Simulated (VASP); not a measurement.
# SiC: single point with PBE

Crystal: SiC.

```xyz
8
Lattice="-3.0760 0.0000 0.0000 -1.5380 -2.6639 0.0000 -4.2297 -2.4420 10.0960" Properties=species:S:1:pos:R:3 pbc="T T T"
Si   -1.5380   -0.8880    6.6003
Si   -1.5380   -0.8880    1.5523
Si   -3.0760   -1.7759    9.1243
Si   -3.0760   -1.7759    4.0763
C    -1.5380   -0.8880    8.5437
C    -1.5380   -0.8880    3.4957
C    -3.0760   -1.7759    0.9717
C    -3.0760   -1.7759    6.0197
```

This cell differs from its parent crystal: the part above a cut slid along it.

```
Program                : VASP 6.6.1
Task                   : single point
Functional             : PBE
Potentials or basis    : VASP PAW PBE potentials, release 64 (Si, C)
Cutoff                 : 520 eV
k mesh                 : 10 × 10 × 3
Occupations            : gaussian, width 0.05 eV
Spin                   : no spin polarisation
Dipole correction      : no
Further INCAR settings : ALGO = Normal; EDIFF = 1e-06; NBANDS = 26
```

```yaml
Pressure: 3.4 GPa
Largest_force: 1.470 eV/Å
Band_gap_on_the_k_mesh: 2.18 eV (least direct gap 3.86 eV)
```

Forces on the atoms (eV/Å):
```
Si   0.101  0.058  0.683
Si  -0.031 -0.018  0.798
Si   0.941  0.544  0.884
Si  -0.009 -0.005  0.709
C    0.116  0.067 -0.814
C   -0.084 -0.048 -0.698
C   -1.043 -0.602 -0.843
C    0.007  0.004 -0.720
```

Stress tensor (GPa, compression positive):
```
 4.65  0.00 -5.74
 0.00  4.65 -3.32
-5.74 -3.32  0.86
```

Levels at points of the mesh, in eV from the valence-band top:
```csv
k point,band 14,band 15,band 16,band 17,band 18,band 19
"(0.00, 0.00, 0.00)",-0.57,-0.56,0.00,4.48,5.37,5.51
"(0.50, 0.00, 0.00)",-2.51,-2.08,-1.87,2.58,2.71,2.90
"(0.50, 0.50, 0.00)",-2.71,-2.05,-1.71,2.28,2.69,3.01
```

Wall time 120 s on 1 thread of AMD EPYC 9755 128-Core Processor (shared host), peak memory 0.25 GiB.

Caveat: the cell differs from its parent crystal (the part above a cut slid along it); the cell stands under pressure; forces of over 1 eV/Å act on the atoms, so gaps and moduli don't describe the material at rest. A k mesh can miss the band edges.
